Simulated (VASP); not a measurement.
Runs of VASP 6.6.1 on Ge. The structure is that of space group Fd-3m (No. 227), or close to it. The cells are those of the table. 

| task | level | spin | cell | k mesh | cutoff (eV) | grid for exact exchange (PRECFOCK) | share of exact exchange | screening parameter | gap on the mesh (eV) | pressure (GPa) | moment (μB) |
| --- | --- | --- | --- | --- | --- | --- | --- | --- | --- | --- | --- |
| single point | PBE0 | off | a = 4.001 Å, angles 60.0°, 2 atoms | 5 × 5 × 5 | 520 | Normal | 0.25 | - | 1.56 | (d) | - |
| single point | HSE06 | off | a = 4.001 Å, angles 60.0°, 2 atoms | 5 × 5 × 5 | 520 | Normal | 0.25 | 0.2079 1/Å | (a) | (b) | - |
| single point | HSE06 | off | a = 3.947 Å, angles 60.0°, 2 atoms | 4 × 4 × 4 | 520 | Normal | 0.25 | 0.2079 1/Å | 1.03 | (c) | - |
| single point | PBE0 | non-collinear, zero start, SOC | a = 4.001 Å, angles 60.0°, 2 atoms | 4 × 4 × 4 | 520 | Normal | 0.25 | - | - | 0.8 | 0.00 |
| single point | r2SCAN | non-collinear, zero start, SOC | a = 3.974 Å, angles 60.0°, 2 atoms | 8 × 8 × 8 | 520 | - | - | - | - | 2.2 | 0.00 |
| relaxation of cell and atoms | PBE-based screened hybrid with 25 % exact exchange | off | relaxed from a = 4.001 Å, angles 60.0°, 2 atoms | 4 × 4 × 4 | 600 | Normal | 0.25 | 0.3 1/Å | 0.59 | 0.1 | - |
| single point | HSE06 | off | a = 3.919 Å, angles 60.0°, 2 atoms | 4 × 4 × 4 | 520 | Normal | 0.25 | 0.2079 1/Å | 1.11 | 6.8 | - |

Alike in all rows: potentials or basis VASP PAW PBE potentials, release 64 (Ge_d); smearing fermi-dirac 0.05 eV.

Problem. Fill in the values left out.

Solution. (a) 0.91; (b) 1.0; (c) 4.7; (d) 0.7.

Caveats: some runs use coarse meshes; the PAW data sets were made with another functional, which shifts forces and pressure a little; an odd mesh through Γ misses points on the zone boundary, where band edges can lie (at least some runs).

A k mesh can miss the band edges, and rows without SOC leave out spin-orbit coupling on Ge.

Time and hardware: 7 timed runs behind this (inputs of 2 atoms) took 4.9 to 74 min of wall time each (median 22 min), on 1 to 2 MPI ranks of various Intel Xeon processors. Among them: r2SCAN single point with spin-orbit coupling, 4.9 min on one MPI rank; HSE06 single point (3 runs), 11 to 22 min each on one MPI rank; PBE0 single point, 28 min on one MPI rank; PBE0 single point with spin-orbit coupling, 74 min on 2 MPI ranks. Launch command of the longest: `mpirun -np 2 vasp_ncl > vasp.out`. Each time covers all that its run computed. The hosts were shared with other jobs, which can slow a run.
